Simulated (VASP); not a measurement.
Runs of VASP 6.6.1 on GaN. The structure is that of space group Fm-3m (No. 225), or close to it. The cells are those of the table. 

```tsv
potentials or basis	spin	cell	cutoff (eV)	smearing	gap on the mesh (eV)	pressure (GPa)	moment (μB)
VASP PAW PBE potentials, release 64 (Ga_d, N)	non-collinear, zero start, SOC	a = 2.999 Å, angles 62.3°, 2 atoms	520	fermi-dirac 0.02 eV	-	(b)	0.00
VASP PAW PBE potentials, release 64 (Ga_d, N_h)	off	a = 2.990 Å, angles 61.1°, 2 atoms	1460	gaussian 0.01 eV	0.87	-6.6	-
VASP PAW PBE potentials, release 64 (Ga_d, N)	non-collinear, zero start, SOC	a = 2.995 Å, angles 61.7°, 2 atoms	520	fermi-dirac 0.02 eV	-	-10.0	0.00
VASP PAW PBE potentials, release 64 (Ga_d, N_h)	off	a = 2.986 Å, angles 60.6°, 2 atoms	1460	gaussian 0.01 eV	(a)	-2.9	-
```

Alike in all rows: task single point; level r2SCAN; k mesh 10 × 10 × 10.

Task: Fill in the values left out.

Result: (a) 1.03; (b) -13.1.

Caveats: the structure was generated, so it needn't be the stable form of GaN; the PAW data sets were made with another functional, which shifts forces and pressure a little; the cell stands under tension (at least some runs).

A k mesh can miss the band edges, and rows without SOC leave out spin-orbit coupling on Ga.

Wall time of the runs with 2 atoms in the input: r2SCAN single point with spin-orbit coupling (2 runs), 4.7 to 5.3 min each; r2SCAN single point (2 runs), 7.3 to 8.2 min each. They ran on one MPI rank of various AMD EPYC and Intel Xeon processors. Launch command of the longest: `mpirun -np 1 vasp_std > vasp.out`. This isn't a like-for-like benchmark. The hosts were shared with other jobs.
